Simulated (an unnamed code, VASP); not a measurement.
**Two plane-wave programs on P**

```
CELL_PARAMETERS angstrom
4.33700 0.00000 0.00000
0.00000 4.33700 0.00000
0.00000 0.00000 4.24666
ATOMIC_POSITIONS crystal
P 0.00000 0.00000 0.00000
```

Change from the starting cell: strain +0.015 along x and y, -0.030 along z, atoms carried along.

Alike in both runs: task single point; functional r2SCAN; k mesh 12 × 12 × 12; occupations gaussian, width 0.15 eV; no spin polarisation.

|  | VASP | unnamed code |
| --- | --- | --- |
| version | VASP 6.6.1 | unnamed code |
| potentials or method | VASP PAW PBE potentials, release 64 (P) | scalar-relativistic, plane waves, PAW |
| plane-wave cutoff (eV) | 520 | 500 |
| valence electrons in the cell | 5 | 5 |

|  | VASP | unnamed code | unnamed code less VASP |
| --- | --- | --- | --- |
| gap on the k mesh at the Fermi level (eV) | none | none | - |
| pressure (GPa) | -4.0 | -4.0 | +0.01 |
| traceless stress, the component that is largest in VASP (GPa) | -0.23 | -0.23 | 0.000 |

VASP's potentials were made for PBE, not for r2SCAN. A gap of «none» marks a metal or a gap that the smearing closes. The functional is the same, so the differences come from potentials, cutoffs and numerics.

How long it took:

|  | VASP | unnamed code |
| --- | --- | --- |
| wall time | not given | 13 s |
| run on | 1 core | 1 thread |
| processor | virtual AMD Turin | Intel Xeon Platinum 8259CL (Skylake/Cascade Lake) |
| launch command | `mpirun -np 1 vasp_std > vasp.out` | `dft run input.yaml --threads 1 --pin off --max-ram 2560MiB --backend cpu --events-out ev --progress --plain --runs-dir out` |

Each run was timed once on a host shared with other jobs, which can slow it. A run may also have computed things that aren't shown. The unnamed code was a development build.
